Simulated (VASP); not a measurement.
# Ca (Im-3m) in VASP: notebook, part 2 of 2

VASP 6.6.1. The steps go on from the part before.

## 4. Single point, PBE

This run uses another cell than the first one, of 42.04 Å³/atom.

Input file INCAR:

```
PREC = Accurate
ENCUT = 520
EDIFF = 1E-6
ISMEAR = -1
SIGMA = 0.08
LREAL = False
LASPH = True
NELM = 100
ALGO = Normal
ISIF = 2
LWAVE = False
LCHARG = True
GGA = PE
LELF = True
LVHAR = True
NBANDS = 11
```

Input file KPOINTS:

```
Automatic mesh
0
Gamma
  13 13 13
```

Input file POSCAR:

```
Ca
1.0
   -2.1904079708      2.1904079708      2.1904079708
    2.1904079708     -2.1904079708      2.1904079708
    2.1904079708      2.1904079708     -2.1904079708
Ca
1
Direct
    0.0000000000      0.0000000000      0.0000000000
```

Potentials or basis: VASP PAW PBE potentials, release 64 (Ca_sv).

The run is started by

```sh
$ cat potpaw_PBE.64/Ca_sv/POTCAR > POTCAR
$ mpirun -np 1 vasp_std > vasp.out
```

OUTCAR:

```text
PREC = Accurate
   ENCUT = 520
   EDIFF = 1E-6
   ISMEAR = -1
   LREAL = False
   LASPH = True
   NELM = 100
   ISIF = 2
   GGA = PE

 ion  position               nearest neighbor table
   1  0.000  0.000  0.000-

  LATTYP: Found a body centered cubic cell.
 ALAT       =     4.3808159416

  Lattice vectors:

 A1 = (  -2.1904079708,   2.1904079708,   2.1904079708)
 A2 = (   2.1904079708,  -2.1904079708,   2.1904079708)
 A3 = (   2.1904079708,   2.1904079708,  -2.1904079708)

Analysis of symmetry for initial positions (statically):
=====================================================================
 Subroutine PRICEL returns:
 Original cell was already a primitive cell.

 Routine SETGRP: Setting up the symmetry group for a
 body centered cubic supercell.

 Subroutine GETGRP returns: Found 48 space group operations
 (whereof 48 operations were pure point group operations)
 out of a pool of 48 trial point group operations.

The static configuration has the point symmetry O_h .

Analysis of symmetry for dynamics (positions and initial velocities):
=====================================================================
 Subroutine PRICEL returns:
 Original cell was already a primitive cell.

 Routine SETGRP: Setting up the symmetry group for a
 body centered cubic supercell.

 Subroutine GETGRP returns: Found 48 space group operations
 (whereof 48 operations were pure point group operations)
 out of a pool of 48 trial point group operations.

The dynamic configuration has the point symmetry O_h .

 Subroutine INISYM returns: Found 48 space group operations
 (whereof 48 operations are pure point group operations),
 and found     1 'primitive' translations

----------------------------------------------------------------------------------------

                                     Primitive cell

  volume of cell :      42.0373

  direct lattice vectors                    reciprocal lattice vectors
    -2.190407971  2.190407971  2.190407971     0.000000000  0.228267979  0.228267979
     2.190407971 -2.190407971  2.190407971     0.228267979  0.000000000  0.228267979
     2.190407971  2.190407971 -2.190407971     0.228267979  0.228267979  0.000000000

  length of vectors
     3.793897895  3.793897895  3.793897895     0.322819671  0.322819671  0.322819671

  position of ions in fractional coordinates (direct lattice)
     0.000000000  0.000000000  0.000000000

  ion indices of the primitive-cell ions
   primitive index   ion index
                 1           1

----------------------------------------------------------------------------------------

 KPOINTS: Automatic mesh

Automatic generation of k-mesh.
 Grid dimensions read from file:
 generate k-points for:   13   13   13

 Generating k-lattice:

  Cartesian coordinates                     Fractional coordinates (reciprocal lattice)
     0.000000000  0.017559075  0.017559075     0.076923077  0.000000000  0.000000000
     0.017559075  0.000000000  0.017559075     0.000000000  0.076923077  0.000000000
     0.017559075  0.017559075  0.000000000     0.000000000  0.000000000  0.076923077

  Length of vectors
     0.024832282  0.024832282  0.024832282

  Shift w.r.t. Gamma in fractional coordinates (k-lattice)
     0.000000000  0.000000000  0.000000000

 Subroutine IBZKPT returns following result:
 ===========================================

 Found     84 irreducible k-points:

 Following reciprocal coordinates:
            Coordinates               Weight
  0.000000  0.000000  0.000000      1.000000
  0.076923  0.000000  0.000000     12.000000
  0.153846  0.000000  0.000000     12.000000
  0.230769  0.000000  0.000000     12.000000
  0.307692  0.000000  0.000000     12.000000
  0.384615  0.000000  0.000000     12.000000
[... 16 lines left out ...]
  0.153846  0.076923  0.076923     24.000000
  0.230769  0.076923  0.076923     24.000000
 [... further k-points ...]
   k-points           NKPTS =     84   k-points in BZ     NKDIM =     84   number of bands    NBANDS=     11
   number of dos      NEDOS =    301   number of ions     NIONS =      1
   total plane-waves  NPLWV =  21952
   dimension x,y,z NGX =    28 NGY =   28 NGZ =   28
   dimension x,y,z NGXF=    56 NGYF=   56 NGZF=   56
   ions per type =               1
   NGX,Y,Z   is equivalent  to a cutoff of  12.27, 12.27, 12.27 a.u.
   NGXF,Y,Z  is equivalent  to a cutoff of  24.54, 24.54, 24.54 a.u.
 SYSTEM =  unknown system
   PREC   = accura    normal or accurate (medium, high low for compatibility)
   ISTART =      0    job   : 0-new  1-cont  2-samecut
   ICHARG =      2    charge: 1-file 2-atom 10-const
   ISPIN  =      1    spin polarized calculation?
   LNONCOLLINEAR =      F non collinear calculations
   LSORBIT =      F    spin-orbit coupling
   LASPH  =      T    aspherical Exc in radial PAW
   ENCUT  =  520.0 eV  38.22 Ry    6.18 a.u.   7.05  7.05  7.05*2*pi/ulx,y,z
   NELM   =    100;   NELMIN=  2; NELMDL= -5     # of ELM steps
   EDIFF  = 0.1E-05   stopping-criterion for ELM
   LREAL  =      F    real-space projection
   EDIFFG = 0.1E-04   stopping-criterion for IOM
   NSW    =      0    number of steps for IOM
   IBRION =     -1    ionic relax: 0-MD 1-quasi-New 2-CG
   NFREE  =      0    steps in history (QN), initial steepest desc. (CG)
   ISIF   =      2    stress and relaxation
   ISYM   =      2    0-nonsym 1-usesym 2-fastsym
   POTIM  = 0.5000    time-step for ionic-motion
   TEBEG  =    0.0;   TEEND  =   0.0 temperature during run
   PSTRESS=    0.0 pullay stress
   NELECT =      10.0000    total number of electrons
   NUPDOWN=      -1.0000    fix difference up-down
   EMIN   =  10.00;   EMAX   =-10.00  energy-range for DOS
   EFERMI =   0.00;   METHOD = LEGACY
   ISMEAR =    -1;   SIGMA  =   0.08  broadening in eV -4-tet -1-fermi 0-gaus
   EFERMI_NEDOS =   21; number of points for ismear=-14 and -15
   IALGO  =     38    algorithm
   IMIX   =      4    mixing-type and parameters
     AMIX     =   0.40;   BMIX     =  1.00
     AMIX_MAG =   1.60;   BMIX_MAG =  1.00
  volume/ion in A,a.u.               =      42.04       283.68
  Fermi-wavevector in a.u.,A,eV,Ry     =   1.014370  1.916882 13.999673  1.028947
  Thomas-Fermi vector in A             =   2.147594
   LORBIT       =      0    0 simple, 1 ext, 2 COOP (PROOUT), +10 PAW based schemes
   GGA     = PE    functional components
   LHFCALC =     F    Hartree Fock is set to
   AEXX    =    0.0000 exact exchange contribution
   IVDW    =     0    specifies the selected vdW correction
   LEPSILON=     F    determine dielectric tensor
   LRPA    =     F    only Hartree local field effects (RPA)
 non-spin polarized calculation
  energy-cutoff  :      520.00
  volume of cell :       42.04
 maximum number of plane-waves:      1157
   NGX = 15   NGY = 15   NGZ = 15

 number of electron      10.0000003 magnetization

 Free energy of the ion-electron system (eV)
  ---------------------------------------------------
  ext. energy  EPLUGINS =         0.00000000
  ---------------------------------------------------
  free energy    TOTEN  =        -1.93001173 eV

  energy without entropy =       -1.89839979  energy(sigma->0) =       -1.91420576

 E-fermi :   2.0211     XC(G=0):  -7.7463

 val. band max:        2.0075938245   @ k =  -0.4615  -0.4615   0.1538
 cond. band min:       2.0261129848   @ k =  -0.4615  -0.4615   0.2308
 fundamental gap:      0.0185191604
 Fermi energy:         2.0211106303

 k-point     1 :       0.0000    0.0000    0.0000
  band No.  band energies     occupation
      1     -40.0232      2.00000
      2     -20.9385      2.00000
      3     -20.9385      2.00000
      4     -20.9385      2.00000
      5      -2.0521      2.00000
      6       4.3271      0.00000
      7       4.3271      0.00000
      8       4.3271      0.00000
      9       5.3852      0.00000
     10       5.3852      0.00000
     11      12.2440      0.00000
[... 309 lines left out ...]
 k-point    24 :       0.2308    0.0769    0.0769
  band No.  band energies     occupation
      1     -40.0123      2.00000
      2     -21.0392      2.00000
      3     -20.9697      2.00000
      4     -20.9454      2.00000
      5      -0.2770      2.00000
      6       3.1414      0.00000
      7       3.4486      0.00000
      8       5.3301      0.00000
      9       5.5257      0.00000
     10       5.7155      0.00000
     11       8.8785      0.00000

 [... further k-points ...]

------------------------ aborting loop because EDIFF is reached ----------------------------------------

  FORCE on cell =-STRESS in cart. coord.  units (eV):
  Direction    XX          YY          ZZ          XY          YZ          ZX
  --------------------------------------------------------------------------------------
  -------------------------------------------------------------------------------------
  Total        0.0171765      0.0171765      0.0171765      0.0000000      0.0000000     -0.0000000
  in kB        0.6546511      0.6546511      0.6546511      0.0000000      0.0000000     -0.0000000
  external PRESSURE =       0.6546511 kB  Pullay stress =       0.0000000 kB

 VOLUME and BASIS-vectors are now :
 -----------------------------------------------------------------------------
  energy-cutoff  :      520.00
  volume of cell :       42.04
      direct lattice vectors                 reciprocal lattice vectors
    -2.190407971  2.190407971  2.190407971     0.000000000  0.228267979  0.228267979
     2.190407971 -2.190407971  2.190407971     0.228267979  0.000000000  0.228267979
     2.190407971  2.190407971 -2.190407971     0.228267979  0.228267979  0.000000000

 POSITION                                       TOTAL-FORCE (eV/Angst)
 -----------------------------------------------------------------------------------
      0.00000      0.00000      0.00000         0.000000     -0.000000      0.000000
 -----------------------------------------------------------------------------------
    total drift:                                0.000000     -0.000000     -0.000000

  FREE ENERGIE OF THE ION-ELECTRON SYSTEM (eV)
  ---------------------------------------------------
  free  energy   TOTEN  =        -1.9300117277 eV

  energy  without entropy=       -1.8983997912  energy(sigma->0) =       -1.91420576
```

It took 27 s on 1 thread of Intel Xeon 8259CL, shared host; peak memory 0.18 GiB.

Results:

```yaml
Free_energy: -1.9300 eV
Pressure: 0.1 GPa
Band_gap_on_the_k_mesh: zero (bands 5 and 6 overlap by 0.22 eV)
```

## 5. Overview

```tsv
cell	gap on the mesh (eV)	pressure (GPa)
a = 3.717 Å, angles 109.5°, 1 atom	none	1.2
a = 3.756 Å, angles 109.5°, 1 atom	none	0.6
a = 3.794 Å, angles 109.5°, 1 atom	none	0.1
```

Alike in all rows: task single point; level PBE; potentials or basis VASP PAW PBE potentials, release 64 (Ca_sv); no spin polarisation; k mesh 13 × 13 × 13; cutoff (eV) 520; smearing fermi-dirac 0.08 eV.

Absolute energies hang on the potentials; compare differences alone.
